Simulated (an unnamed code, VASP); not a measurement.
# One calculation of La6N, two programs

```
La N
1.0
     3.60000    0.00000    0.00000
     0.00000    3.60000    0.00000
     0.00000    0.00000   14.50000
La N
6 1
Direct
  0.50000 0.50000 0.83330
  0.50000 0.50000 0.16670
  0.00000 0.00000 0.00000
  0.00000 0.00000 0.66670
  0.00000 0.00000 0.33330
  0.50000 0.50000 0.50000
  0.50000 0.50000 0.00000
```

Alike in both runs: task relaxation of cell and atoms; functional PBE; k mesh 5 × 5 × 2; occupations gaussian, width 0.2 eV; no spin polarisation.

```csv
,VASP,unnamed code
version,VASP 6.6.1,unnamed code
potentials or method,"VASP PAW PBE potentials, release 64 (La, N), cutoff 600 eV","scalar-relativistic, plane waves, PAW"
valence electrons in the cell,71,71
```

```csv
,VASP,unnamed code,unnamed code less VASP
"gap on the k mesh at the Fermi level, each at its own relaxed structure (eV)",none,none,-
relaxed volume (Å³/atom),32.39,32.11,-0.281
relaxed length of the cell vector where the two differ most in proportion (Å),3.842,3.829,-0.0129
```

A gap of «none» marks a metal or a gap that the smearing closes.

Spin-orbit coupling is off throughout. Noted on VASP's run: the volume moved by over 15 %.

Run times:

|  | VASP | unnamed code |
| --- | --- | --- |
| wall time | not given | 131 s |
| run on | 1 core | 1 thread |
| processor | AMD EPYC 7R43 (Zen 3) | Intel Xeon at 2.5 GHz (Skylake/Cascade Lake) |
| launch command | `mpirun -np 1 vasp_std > vasp.out` | `dft run input.yaml --threads 1 --pin off --max-ram 2560MiB --backend cpu --events-out ev --progress --plain --runs-dir out` |

Each time is that of a single run on a host shared with other jobs, which can slow it. The unnamed code's time covers its whole relaxation, of 6 steps. The unnamed code was a development build. These times show the scale of the cost.
